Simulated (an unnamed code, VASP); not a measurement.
# Two plane-wave programs on RbBr

INCAR

```
SYSTEM = RbBr
ALGO     = Normal         ! electronic algorithm
EDIFF    = 1E-6           ! SCF threshold, eV
ENCUT    = 500            ! plane-wave cutoff, eV
GGA      = PE             ! functional
GGA_COMPAT= .FALSE.      
ISIF     = 2              ! what is computed and relaxed
ISMEAR   = 0              ! smearing method
LASPH    = .TRUE.         ! aspherical terms in the spheres
LCHARG   = .FALSE.        ! write CHGCAR
LREAL    = .FALSE.        ! projectors in reciprocal space
LWAVE    = .FALSE.        ! write WAVECAR
NBANDS   = 15             ! bands
NELM     = 120            ! most SCF steps
PREC     = Accurate       ! precision mode
SIGMA    = 0.05           ! smearing width, eV
```

KPOINTS

```
k-points
0
G
  8 8 8
  0 0 0
```

The input POSCAR:

```
RbBr
1.0
    0.0000000000      3.5083427458      3.5083427458
    3.5083427458      0.0000000000      3.5083427458
    3.5083427458      3.5083427458      0.0000000000
Rb Br
1 1
Direct
    0.5000000000      0.5000000000      0.5000000000
    0.0000000000      0.0000000000      0.0000000000
```

Input for the unnamed code:

```yaml
crystal:
  lattice:
    - [0.0, 3.5083437936, 3.5083437936]
    - [3.5083437936, 0.0, 3.5083437936]
    - [3.5083437936, 3.5083437936, 0.0]
  atoms:
    - { symbol: Rb, position: [0.5, 0.5, 0.5] }
    - { symbol: Br, position: [0.0, 0.0, 0.0] }
basis:
  ecutwfc: 420
  ecutrho_ratio: 4
kpoints:
  mp_grid: { grid: [8, 8, 8] }
hamiltonian:
  xc: pbe
scf:
  occupations: { method: gaussian, width: 0.05 }
output:
  forces: true
  stress: true
  eigenvalues: true
```

Alike in both runs: task single point; functional PBE; k mesh 8 × 8 × 8; occupations gaussian, width 0.05 eV; no spin polarisation.

|  | VASP | unnamed code |
| --- | --- | --- |
| version | VASP 6.6.1 | unnamed code |
| potentials or method | VASP PAW PBE potentials, release 64 (Rb_sv, Br) | scalar-relativistic, plane waves, PAW |
| plane-wave cutoff (eV) | 500 | 420 |
| valence electrons in the cell | 16 | 16 |

```csv
,VASP,unnamed code,unnamed code less VASP
gap on the k mesh at the Fermi level (eV),4.19,4.19,+0.002
least direct gap on the mesh (eV),4.19,4.19,+0.002
pressure (GPa),0.0,0.0,-0.01
```

How long it took:

|  | unnamed code | VASP |
| --- | --- | --- |
| wall time | 0.47 s | not given |
| run on | 8 threads | 1 core |
| processor | Arm Neoverse V1 | Intel Xeon 8259CL |
| launch command | `dft run input.yaml --threads 8 --pin off --max-ram 15360MiB --backend cpu --events-out ev --progress --plain --runs-dir out` | `mpirun -np 1 vasp_std > vasp.out` |

Each run was timed once on a host shared with other jobs, which can slow it. A run may also have computed things that aren't shown. The unnamed code was a development build. These times show the scale of the cost.
